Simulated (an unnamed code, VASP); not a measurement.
One calculation of MoSeS, two programs

```
CELL_PARAMETERS angstrom
3.17847 0.00000 0.00000
-1.58924 2.75264 0.00000
0.00000 0.00000 24.60000
ATOMIC_POSITIONS crystal
S 0.66667 0.33333 0.31173
Mo 0.33333 0.66667 0.37388
Se 0.66667 0.33333 0.44305
```

Alike in both runs: task single point; functional PBEsol; dispersion D3(BJ); k mesh 12 × 12 × 1; occupations gaussian, width 0.04 eV; no spin polarisation.

|  | VASP | unnamed code |
| --- | --- | --- |
| version | VASP 6.6.1 | unnamed code |
| potentials or method | VASP PAW PBE potentials, release 64 (S, Mo_sv, Se), cutoff 400 eV | scalar-relativistic, plane waves, PAW |
| valence electrons in the cell | 26 | 36 |

The unnamed code gave:

| Item | Value |
| --- | --- |
| gap on the k mesh at the Fermi level (eV) | 1.73 |
| least direct gap on the mesh (eV) | 1.78 |
| rms of the force components (eV/Å) | 0.012 |

**Question.** Estimate VASP's values.

**Answer.** gap on the k mesh at the Fermi level (eV): 1.73; least direct gap on the mesh (eV): 1.79; rms of the force components (eV/Å): 0.032.

VASP's potentials were made for PBE, not for PBEsol, and the unnamed code warns of the same on its side. Atom by atom the forces differ by 0.023 eV/Å (rms over components). VASP's potentials hold 26 valence electrons a cell and the unnamed code's 36, so a difference there can come from the potentials and not from the codes. The unnamed code's warnings: xc potential rough in thin density.

Cost of the runs:

|  | VASP | unnamed code |
| --- | --- | --- |
| wall time | not given | 4.1 s |
| run on | 1 core | 2 threads |
| processor | AMD EPYC 7R43 (Zen 3) | Intel Xeon 6975P-C (Granite Rapids) |
| launch command | `mpirun -np 1 vasp_std > vasp.out` | `dft run input.yaml --threads 2 --pin off --max-ram 5120MiB --backend cpu --events-out ev --progress --plain --runs-dir out` |

Each run was timed once on a host shared with other jobs, which can slow it. A time includes anything else that the run computed. The unnamed code was a development build. These times show the scale of the cost.
